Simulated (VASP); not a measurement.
Input of a VASP 6.6.1 run:

Contents of INCAR:

```
SYSTEM = Ta2Al5
  PREC = Accurate
  ENCUT = 500
  EDIFF = 1E-7
  ISMEAR = 0
  SIGMA = 0.2
  LREAL = .FALSE.
  LASPH = .TRUE.
  NELM = 120
  ALGO = Normal
  ISIF = 3
  LWAVE = .FALSE.
  LCHARG = .FALSE.
  GGA = PE
  IBRION = 2
  NSW = 36
  EDIFFG = -0.08
  GGA_COMPAT = .FALSE.
  NELMIN = 4
```

File KPOINTS:

```
Automatic mesh
0
G
  4 4 2
  0 0 0
```

The input POSCAR:

```
Ta2Al5
1.0
    4.3234480500      0.0000000000      0.0000000000
   -2.1617240200      3.7442158400      0.0000000000
    0.0000000000      0.0000000000      7.7205948400
Ta Al
2 5
Direct
    0.3333333300      0.6666666700      0.0000000000
    0.6666666700      0.3333333300      0.0000000000
    0.3333333300      0.6666666700      0.6281874900
    0.3333333300      0.6666666700      0.3718125100
    0.6666666700      0.3333333300      0.3718125100
    0.6666666700      0.3333333300      0.6281874900
    0.0000000000      0.0000000000      0.5000000000
```

Potentials or basis: VASP PAW PBE potentials, release 64 (Ta_pv, Al).

The run is started by

```console
$ cat potpaw_PBE.64/Ta_pv/POTCAR potpaw_PBE.64/Al/POTCAR > POTCAR
$ mpirun -np 1 vasp_std > vasp.out
```

(1) Estimate the space group after relaxing (to 0.1 Å).

(2) Predict the relaxed volume.

Answers

(1) P6/mmm (No. 191).

(2) 20.84 Å³/atom.

Caveat: the k points lie up to 0.40 Å⁻¹ apart in the final cell, too coarse for converged energies and pressures of a metal; the volume moved by over 15 % at a fixed basis, so the end points are rough.

Run time: the PBE cell relaxation behind this (7 atoms in its input) took 3.7 min on one MPI rank of Intel Xeon 8481C. The host was shared, so the time is rough.
